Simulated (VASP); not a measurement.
## Zr2CO2: single point with PBEsol+D4

The system is Zr2CO2, a slab with vacuum.

```
O Zr C
1.0
     3.23098    0.00000    0.00000
    -1.61549    2.79811    0.00000
     0.00000    0.00000   26.00000
O Zr C
2 2 1
Direct
  0.33333 0.66667 0.52946
  0.00000 0.00000 0.70824
  0.00000 0.00000 0.56522
  0.33333 0.66667 0.67230
  0.66667 0.33333 0.61875
```

```json
{
  "Program": "VASP 6.6.1",
  "Task": "single point",
  "Functional": "PBEsol",
  "Dispersion": "D4",
  "Potentials or basis": "VASP PAW PBE potentials, release 64 (O, Zr_sv, C)",
  "Cutoff": "520 eV",
  "k mesh": "12 × 12 × 1",
  "Occupations": "gaussian, width 0.04 eV",
  "Spin": "no spin polarisation",
  "Dipole correction": "yes",
  "Further INCAR settings": "ALGO = Normal; EDIFF = 1e-06; NBANDS = 28; NELMDL = -8"
}
```

The largest force is 0.103 eV/Å. The band gap on the k mesh is 0.82 eV (least direct gap 1.80 eV). The dispersion energy per atom is -0.085 eV and the ionisation potential of the upper face is 5.45 eV.

Forces in eV/Å, atoms in the order of the input:
```
O    0.000  0.000 -0.103
O    0.000  0.000  0.036
Zr   0.000  0.000  0.052
Zr   0.000  0.000 -0.002
C    0.000  0.000  0.016
```

Levels at points of the mesh, in eV from the valence-band top:
```tsv
k point	band 17	band 18	band 19	band 20	band 21	band 22	band 23	band 24
(0.00, 0.00, 0.00)	-4.44	-1.33	0.00	0.00	1.90	1.90	2.27	3.34
(0.50, 0.00, 0.00)	-3.58	-2.98	-1.43	-0.98	0.82	3.14	4.24	4.63
```

Run time: 4 min on 1 thread of Intel(R) Xeon(R) Processor (Emerald Rapids), on a shared host, peak memory 0.39 GiB.

Caveat: the PAW data sets were made with another functional, which shifts forces and pressure a little.
